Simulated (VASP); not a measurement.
Input of a VASP 6.6.1 run:

INCAR

```
PREC = Accurate
ENCUT = 600
EDIFF = 1E-6
ISMEAR = 0
SIGMA = 0.1
LREAL = F
LASPH = T
NELM = 120
ALGO = Normal
ISIF = 2
LWAVE = F
LCHARG = F
GGA = PE
NBANDS = 16
GGA_COMPAT = F
```

File KPOINTS:

```
Automatic mesh
0
Gamma
  6 6 6
```

The input POSCAR:

```
Si3N
1.0
    4.5859272197      0.0000000000      0.0000000000
   -2.2929636099      3.9715294722      0.0000000000
    0.0000000000      0.0000000000      3.3738453279
Si N
3 1
Direct
    0.0000000000      0.0000000000      0.5000000000
    0.3333333333      0.6666666667      0.0000000000
    0.6666666667      0.3333333333      0.0000000000
    0.0000000000      0.0000000000      0.0000000000
```

Potentials or basis: VASP PAW PBE potentials, release 64 (Si, N).

Launch:

```sh
$ cat potpaw_PBE.64/Si/POTCAR potpaw_PBE.64/N/POTCAR > POTCAR
$ mpirun -np 1 vasp_std > vasp.out
```

Predict the band gap on the k mesh.

zero (an odd number of electrons rules out a gap without spin polarisation).

Estimate the pressure.

-0.2 GPa.

Stress tensor (GPa, compression positive):
```
-0.09  0.00  0.00
 0.00 -0.09  0.00
 0.00  0.00 -0.35
```

Caveat: an odd number of electrons without spin polarisation forces a metal; a magnetic or distorted state may lie lower.

Timing: the PBE single point behind this (4 atoms in its input) took 35 s of wall time on one MPI rank of Intel Xeon (Emerald Rapids). The host was shared with other jobs, which can slow a run.
